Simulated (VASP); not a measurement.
**Br: single point with r2SCAN**

Br:

```
Br
1.0
    -1.28677    1.72000    3.57799
     1.28677   -1.72000    3.57799
     1.28677    1.72000   -3.57799
Br
1
Direct
  0.04463 0.99890 0.03799
```

```
Program             : VASP 6.6.1
Task                : single point
Functional          : r2SCAN
Potentials or basis : VASP PAW PBE potentials, release 64 (Br)
Cutoff              : 550 eV
k mesh              : 9 × 9 × 9
Occupations         : fermi-dirac, width 0.1 eV
Spin                : no spin polarisation
```

```
Pressure               : 1.0 GPa
Band gap on the k mesh : zero (an odd number of electrons rules out a gap without spin polarisation)
```

Stress tensor (GPa, compression positive):
```
 3.78  0.00  0.00
 0.00 -0.85  0.00
 0.00  0.00 -0.06
```

Levels at points of the mesh, in eV from the Fermi level:
```
           k point  band 1  band 2  band 3  band 4  band 5  band 6  band 7
(0.00, 0.00, 0.00)  -16.17   -1.83   -1.02    4.52    6.16   10.15   12.93
```

Run time: 2.3 min on 1 thread of Intel Xeon 8481C (shared host), peak memory 0.21 GiB.

Caveat: the PAW data sets were made with another functional, which shifts forces and pressure a little; an odd number of electrons without spin polarisation forces a metal; a magnetic or distorted state may lie lower.
